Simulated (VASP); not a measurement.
Here is a VASP 6.6.1 calculation.

File INCAR:

```
PREC = Accurate
ENCUT = 500
EDIFF = 1E-6
ISMEAR = 0
SIGMA = 0.2
LREAL = F
LASPH = T
NELM = 120
ALGO = Normal
ISIF = 2
LWAVE = F
LCHARG = F
GGA = PE
NBANDS = 38
GGA_COMPAT = F
```

Contents of KPOINTS:

```
regular mesh
0
Gamma
  5 5 5
```

Contents of POSCAR:

```
AlMoW3
1.0
    2.7200939323      1.5704469628      4.1660779038
   -2.7200939323      1.5704469628      4.1660779038
    0.0000000000     -3.1408939293      4.1660779024
Al Mo W
1 1 3
Direct
    0.5000000000      0.5000000000      0.5000000000
    0.0000000000      0.0000000000      0.0000000000
    0.0000000000      0.0000000000      0.5000000000
    0.5000000000      0.0000000000      0.0000000000
    0.0000000000      0.5000000000      0.0000000000
```

Potentials or basis: VASP PAW PBE potentials, release 64 (Al, Mo_sv, W_sv).

The run is started by

```sh
$ cat potpaw_PBE.64/Al/POTCAR potpaw_PBE.64/Mo_sv/POTCAR potpaw_PBE.64/W_sv/POTCAR > POTCAR
$ mpirun -np 1 vasp_std > vasp.out
```

Task: Predict the band gap on the k mesh.

Result: Zero (an odd number of electrons rules out a gap without spin polarisation).

Task: Predict the pressure.

Result: 0.5 GPa.

Stress tensor (GPa, compression positive):
```
0.59 0.00 0.00
0.00 0.59 0.00
0.00 0.00 0.37
```

Caveat: spin-orbit coupling is left out, which moves the levels of the heavy elements.

Timing: the PBE single point behind this (5 atoms in its input) took 1.9 min (wall time) on one MPI rank of Intel Xeon 8481C. The host was shared with other jobs.
